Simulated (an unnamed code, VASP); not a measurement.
# LaN in VASP and in the unnamed code

```
La N
1.0
     3.16612    0.00000    0.00000
     0.00000    3.16612    0.00000
     0.00000    0.00000    3.16612
La N
1 1
Direct
  0.00000 0.00000 0.00000
  0.50000 0.50000 0.50000
```

Alike in both runs: task single point; functional LDA; k mesh 8 × 8 × 8; occupations fermi-dirac, width 0.02 eV; no spin polarisation.

|  | VASP | unnamed code |
| --- | --- | --- |
| version | VASP 6.6.1 | unnamed code |
| potentials or method | VASP PAW LDA potentials, release 64 (La, N) | plane waves, PAW |
| plane-wave cutoff (eV) | 600 | 420 |
| valence electrons in the cell | 16 | 16 |

```csv
,VASP,unnamed code,unnamed code less VASP
pressure (GPa),-8.4,-8.3,+0.08
```

LDA's correlation is that of Perdew and Zunger in VASP and of Perdew and Wang (1992) in the unnamed code.

Spin-orbit coupling is off throughout.

Cost of the runs:

|  | VASP | unnamed code |
| --- | --- | --- |
| wall time | not given | 5.3 s |
| run on | 1 core | 2 threads |
| processor | Intel Xeon 6975P-C (Granite Rapids) | Intel Xeon at 2.5 GHz (Skylake/Cascade Lake) |
| launch command | `mpirun -np 1 vasp_std > vasp.out` | `dft run input.yaml --threads 2 --pin off --max-ram 2211MiB --backend cpu --events-out ev --progress --plain --runs-dir out` |

Each time is that of a single run on a host shared with other jobs, which can slow it. A run may also have computed things that aren't shown. The unnamed code was a development build.
